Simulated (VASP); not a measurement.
# Ga2AsP (P-4m2) in VASP: further runs, part 2 of 2

VASP 6.6.1. Earlier steps stand in the parts before.

**3. Single point, PBE (21.56 Å³/atom)**

This run uses another cell than the first one, of 21.56 Å³/atom.

INCAR reads:

```
PREC = Accurate
ENCUT = 520
EDIFF = 1E-6
ISMEAR = 0
SIGMA = 0.01
LREAL = F
LASPH = T
NELM = 60
ALGO = Normal
ISIF = 2
LWAVE = F
LCHARG = F
GGA = PE
NBANDS = 26
```

KPOINTS reads:

```
Automatic mesh
0
Gamma
  6 6 4
```

POSCAR reads:

```
Ga2AsP
1.0
    3.9381769699      0.0000000000      0.0000000000
    0.0000000000      3.9381769699      0.0000000000
    0.0000000000      0.0000000000      5.5603798377
P Ga As
1 2 1
Direct
    0.0000000000      0.0000000000      0.0000000000
    0.0000000000      0.5000000000      0.7590371077
    0.5000000000      0.0000000000      0.2409628923
    0.5000000000      0.5000000000      0.5000000000
```

Potentials or basis: VASP PAW PBE potentials, release 64 (P, Ga_d, As).

The run is started by

```bash
$ cat potpaw_PBE.64/P/POTCAR potpaw_PBE.64/Ga_d/POTCAR potpaw_PBE.64/As/POTCAR > POTCAR
$ mpirun -np 1 vasp_std > vasp.out
```

OUTCAR:

```text
PREC = Accurate
   ENCUT = 520
   EDIFF = 1E-6
   ISMEAR = 0
   LREAL = F
   LASPH = T
   NELM = 60
   ISIF = 2
   GGA = PE

 ion  position               nearest neighbor table
   1  0.000  0.000  0.000-   2 2.38   3 2.38   2 2.38   3 2.38
   2  0.000  0.500  0.759-   1 2.38   1 2.38   4 2.44   4 2.44
   3  0.500  0.000  0.241-   1 2.38   1 2.38   4 2.44   4 2.44
   4  0.500  0.500  0.500-   2 2.44   3 2.44   3 2.44   2 2.44

  LATTYP: Found a simple tetragonal cell.
 ALAT       =     3.9381769699
 C/A-ratio  =     1.4119172095

  Lattice vectors:

 A1 = (   3.9381769699,   0.0000000000,   0.0000000000)
 A2 = (   0.0000000000,   3.9381769699,   0.0000000000)
 A3 = (   0.0000000000,   0.0000000000,   5.5603798377)

Analysis of symmetry for initial positions (statically):
=====================================================================
 Subroutine PRICEL returns:
 Original cell was already a primitive cell.

 Routine SETGRP: Setting up the symmetry group for a
 simple tetragonal supercell.

[... 167 lines left out ...]
  free energy    TOTEN  =       -17.33144781 eV

  energy without entropy =      -17.33144781  energy(sigma->0) =      -17.33144781

 E-fermi :   4.3550     XC(G=0):  -9.6748

 val. band max:        4.2328252473   @ k =   0.0000   0.0000   0.0000
 cond. band min:       5.2733651317   @ k =   0.0000   0.0000   0.0000
 fundamental gap:      1.0405398844
 Fermi energy:         4.3549880779

 k-point     1 :       0.0000    0.0000    0.0000
  band No.  band energies     occupation
      1     -10.5818      2.00000
      2     -10.4724      2.00000
      3     -10.4724      2.00000
      4     -10.4708      2.00000
      5     -10.4165      2.00000
      6     -10.4165      2.00000
[... 685 lines left out ...]
     25      11.9919      0.00000
     26      12.4180      0.00000

 [... further k-points ...]

------------------------ aborting loop because EDIFF is reached ----------------------------------------

  FORCE on cell =-STRESS in cart. coord.  units (eV):
  Direction    XX          YY          ZZ          XY          YZ          ZX
  --------------------------------------------------------------------------------------
  -------------------------------------------------------------------------------------
  Total        1.2625948      1.2625948      1.2634935      0.0000000      0.0000000      0.0000000
  in kB       23.4573895     23.4573895     23.4740850      0.0000000      0.0000000      0.0000000
  external PRESSURE =      23.4629547 kB  Pullay stress =       0.0000000 kB

 VOLUME and BASIS-vectors are now :
 -----------------------------------------------------------------------------
  energy-cutoff  :      520.00
  volume of cell :       86.24
      direct lattice vectors                 reciprocal lattice vectors
     3.938176970  0.000000000  0.000000000     0.253924597  0.000000000  0.000000000
     0.000000000  3.938176970  0.000000000     0.000000000  0.253924597  0.000000000
     0.000000000  0.000000000  5.560379838     0.000000000  0.000000000  0.179843829

 POSITION                                       TOTAL-FORCE (eV/Angst)
 -----------------------------------------------------------------------------------
      0.00000      0.00000      0.00000        -0.000000      0.000000      0.000000
      0.00000      1.96909      4.22053        -0.000000      0.000000      0.028482
      1.96909      0.00000      1.33985         0.000000      0.000000     -0.028482
      1.96909      1.96909      2.78019        -0.000000     -0.000000      0.000000
 -----------------------------------------------------------------------------------
    total drift:                                0.000000      0.000000     -0.000000

  FREE ENERGIE OF THE ION-ELECTRON SYSTEM (eV)
  ---------------------------------------------------
  free  energy   TOTEN  =       -17.3314478064 eV

  energy  without entropy=      -17.3314478064  energy(sigma->0) =      -17.33144781
```

It took 63 s on 1 thread of Intel Xeon 6975P-C (Granite Rapids), shared host; peak memory 0.22 GiB.

Results:

```yaml
Free_energy: -17.3314 eV
Pressure: 2.3 GPa
Largest_force: 0.028 eV/Å
Band_gap_on_the_k_mesh: 1.04 eV
```

Forces in eV/Å, atoms in the order of the input:
```
P    0.000  0.000  0.000
Ga   0.000  0.000  0.028
Ga   0.000  0.000 -0.028
As   0.000  0.000  0.000
```

A k mesh can miss the band edges.

**4. Single point, PBE**

This run uses another cell than the first one, of 22.23 Å³/atom.

INCAR reads:

```
SYSTEM = Ga2AsP
ALGO = Normal ; EDIFF = 1E-6
ENCUT = 520 ; GGA = PE
ISIF = 2 ; ISMEAR = 0
LASPH = .True. ; LCHARG = .True.
LELF = .True. ; LREAL = .False.
LVHAR = .True. ; LWAVE = .False.
NBANDS = 26 ; NELM = 80
PREC = Accurate ; SIGMA = 0.01
```

KPOINTS reads:

```
k-points
0
Gamma
  6 6 4
  0 0 0
```

POSCAR reads:

```
Ga2AsP
1.0
    3.9783652249      0.0000000000      0.0000000000
    0.0000000000      3.9783652249      0.0000000000
    0.0000000000      0.0000000000      5.6171223265
P Ga As
1 2 1
Direct
    0.0000000000      0.0000000000      0.0000000000
    0.0000000000      0.5000000000      0.7590371077
    0.5000000000      0.0000000000      0.2409628923
    0.5000000000      0.5000000000      0.5000000000
```

The run is started by

```bash
$ cat potpaw_PBE.64/P/POTCAR potpaw_PBE.64/Ga_d/POTCAR potpaw_PBE.64/As/POTCAR > POTCAR
$ mpirun -np 1 vasp_std > vasp.out
```

Run time: 68 s. Hardware: 1 thread of Intel Xeon 6975P-C (Granite Rapids), shared host; peak memory 0.22 GiB.

The run converged. Its results:

```
Free energy            : -17.3514 eV
Pressure               : 0.1 GPa
Largest force          : 0.014 eV/Å
Band gap on the k mesh : 0.81 eV
```

Forces in eV/Å, atoms in the order of the input:
```
P    0.000  0.000  0.000
Ga   0.000  0.000  0.014
Ga   0.000  0.000 -0.014
As   0.000  0.000  0.000
```

Levels at points of the mesh, in eV from the valence-band top:
| k point | band 16 | band 17 | band 18 | band 19 | band 20 | band 21 |
| --- | --- | --- | --- | --- | --- | --- |
| (0.00, 0.00, 0.00) | -0.03 | 0.00 | 0.00 | 0.81 | 1.61 | 1.67 |
| (0.50, 0.00, 0.00) | -3.21 | -1.47 | -0.90 | 2.58 | 3.07 | 5.44 |
| (0.50, 0.50, 0.00) | -2.57 | -2.57 | -2.45 | 1.35 | 1.74 | 1.74 |
| (0.00, 0.00, 0.50) | -1.90 | -1.37 | -1.37 | 1.84 | 2.24 | 3.32 |
| (0.50, 0.00, 0.50) | -1.12 | -1.07 | -0.81 | 1.17 | 1.19 | 4.44 |
| (0.50, 0.50, 0.50) | -3.40 | -3.26 | -3.22 | 4.54 | 4.54 | 4.64 |

A k mesh can miss the band edges.

**5. Overview**

| cell | gap on the mesh (eV) | pressure (GPa) | largest force (eV/Å) |
| --- | --- | --- | --- |
| a = 3.897, b = 3.897, c = 5.502 Å, 4 atoms | 1.22 | 5.0 | 0.04 |
| a = 3.938, b = 3.938, c = 5.560 Å, 4 atoms | 1.04 | 2.3 | 0.03 |
| a = 3.978, b = 3.978, c = 5.617 Å, 4 atoms | 0.81 | 0.1 | 0.01 |

Alike in all rows: task single point; level PBE; potentials or basis VASP PAW PBE potentials, release 64 (P, Ga_d, As); no spin polarisation; k mesh 6 × 6 × 4; cutoff (eV) 520; smearing gaussian 0.01 eV.

Caveats: the cell stands under pressure (at least some runs).

Total energies depend on the potentials used, so only differences within one code and one set of settings carry meaning.
